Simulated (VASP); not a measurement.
A run of VASP 6.6.1 is set up as follows.

Contents of INCAR:

```
  PREC = Accurate
  ENCUT = 400
  EDIFF = 1E-6
  ISMEAR = -1
  SIGMA = 0.05
  LREAL = False
  LASPH = True
  NELM = 120
  ALGO = Normal
  ISIF = 2
  LWAVE = False
  LCHARG = False
  NBANDS = 127
  GGA_COMPAT = False
  NELMDL = -8
```

Contents of KPOINTS:

```
Automatic mesh
0
Gamma
  1 1 1
```

The input POSCAR:

```
ZrS2
1.0
   11.0400000000      0.0000000000      0.0000000000
   -5.5200000000      9.5609200000      0.0000000000
    0.0000000000      0.0000000000     13.9000000000
Zr S
9 18
Direct
   -0.0197879929     -0.0023114930      0.1776474820
    0.0191800640      0.3422369395      0.1694892086
   -0.0234073270      0.6587650561      0.1876618705
    0.3162752156     -0.0034097137      0.1797913669
    0.3460489018      0.3387644704      0.1699640288
    0.3266692568      0.6802588035      0.1643884892
    0.6546683349      0.0009308728      0.1883309353
    0.6596445706      0.3152311702      0.1726402878
    0.6602002214      0.6711069646      0.1798489209
    0.2470357571      0.1247055723      0.2789136691
    0.1191613115      0.2199892897      0.0764028777
    0.2504412187      0.4561904085      0.2693309353
    0.1198479485      0.5607828535      0.0691079137
    0.2232154299      0.7773728888      0.2666115108
    0.1122594581      0.8781058727      0.0866187050
    0.5588572046      0.1089644093      0.2849352518
    0.4482661749      0.2205540889      0.0709352518
    0.5593720397      0.4364433548      0.2744892086
    0.4647738946      0.5536601080      0.0782158273
    0.5567710284      0.7745384335      0.2779136691
    0.4631514066      0.8981144074      0.0686258993
    0.8961639908      0.1121649381      0.2757841727
    0.7753009324      0.2163808504      0.0796187050
    0.9111150379      0.4308894960      0.2782877698
    0.7856650483      0.5508047343      0.0813021583
    0.8900534887      0.7858134991      0.2794748201
    0.7907226287      0.8900503299      0.0662949640
```

Potentials or basis: VASP PAW LDA potentials, release 64 (Zr_sv, S).

Launch:

```bash
$ cat potpaw_LDA.64/Zr_sv/POTCAR potpaw_LDA.64/S/POTCAR > POTCAR
$ mpirun -np 1 vasp_gam > vasp.out
```

Problem. Estimate the largest force.

Solution. 1.578 eV/Å.

Forces on the atoms (eV/Å):
```
Zr   1.219  0.297 -0.908
Zr  -0.050  0.056 -0.064
Zr   0.964 -0.227  0.047
Zr   0.595  0.920 -0.504
Zr  -0.387 -0.546  0.432
Zr   1.019 -0.585  0.063
Zr   0.792 -0.169 -0.840
Zr  -0.268  0.938  0.363
Zr   0.659 -0.212 -0.065
S   -0.639 -0.200  0.226
S    0.117 -0.349 -0.159
S   -1.048  0.103 -0.150
S   -0.418 -0.432 -0.155
S    0.452 -0.354  1.369
S   -0.724 -0.179 -0.819
S   -0.309  0.275  0.275
S    0.554 -0.421 -0.136
S    0.368  0.508  0.098
S   -0.729  0.523 -1.297
S   -0.349  0.179  0.307
S   -0.111 -0.107  0.455
S   -0.558  0.414  0.533
S    0.709 -0.207 -0.215
S   -1.122  0.675  0.088
S   -0.357 -0.208 -0.333
S    0.041 -0.338  0.713
S   -0.421 -0.355  0.674
```

Caveat: the k points lie up to 0.66 Å⁻¹ apart; there is no dipole correction, which matters where the two faces differ.

Timing: the LDA single point behind this (27 atoms in its input) took 3.3 min on one MPI rank of Intel Xeon 6975P-C (Granite Rapids). The host was shared with other jobs.
